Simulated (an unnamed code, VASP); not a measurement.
# Ti3Si2: VASP beside the unnamed code

```
CELL_PARAMETERS angstrom
6.50029 0.00000 0.00000
-3.25015 5.62942 0.00000
0.00000 0.00000 4.46758
ATOMIC_POSITIONS crystal
Ti 0.89724 0.59908 0.75000
Ti 0.10276 0.40092 0.25000
Ti 0.70184 0.10276 0.75000
Ti 0.29816 0.89724 0.25000
Ti 0.40092 0.29816 0.75000
Ti 0.59908 0.70184 0.25000
Si 0.33333 0.66667 0.75000
Si 0.66667 0.33333 0.25000
Si 0.00000 0.00000 0.00000
Si 0.00000 0.00000 0.50000
```

Change from the starting cell: species swapped into the Ho3Ru2 type (P6_3/m, No. 176).

Alike in both runs: functional PBE; k mesh 6 × 6 × 8; occupations gaussian, width 0.1 eV; no spin polarisation.

The unnamed code relaxed the structure, and its values are those at the end. VASP's run is a single point on that final structure, the one shown.

|  | VASP | unnamed code |
| --- | --- | --- |
| version | VASP 6.6.1 | unnamed code |
| potentials or method | VASP PAW PBE potentials, release 64 (Ti_sv, Si) | scalar-relativistic, plane waves, PAW |
| plane-wave cutoff (eV) | 550 | 420 |
| valence electrons in the cell | 88 | 88 |

|  | VASP | unnamed code | unnamed code less VASP |
| --- | --- | --- | --- |
| gap on the k mesh at the Fermi level (eV) | none | none | - |
| pressure (GPa) | 0.0 | 0.0 | +0.02 |
| rms of the force components (eV/Å) | 0.005 | 0.003 | -0.0025 |

A gap of «none» marks a metal or a gap that the smearing closes.

Time and hardware:

- unnamed code: 184 s of wall time on 1 thread of an Intel Xeon at 2.5 GHz (Skylake/Cascade Lake), started by `dft run input.yaml --threads 1 --pin off --max-ram 2560MiB --backend cpu --events-out ev --progress --plain --runs-dir out`.

Each time is that of a single run on a host shared with other jobs, which can slow it. The unnamed code's time covers its whole relaxation, of 4 steps. The unnamed code was a development build. These times show the scale of the cost.
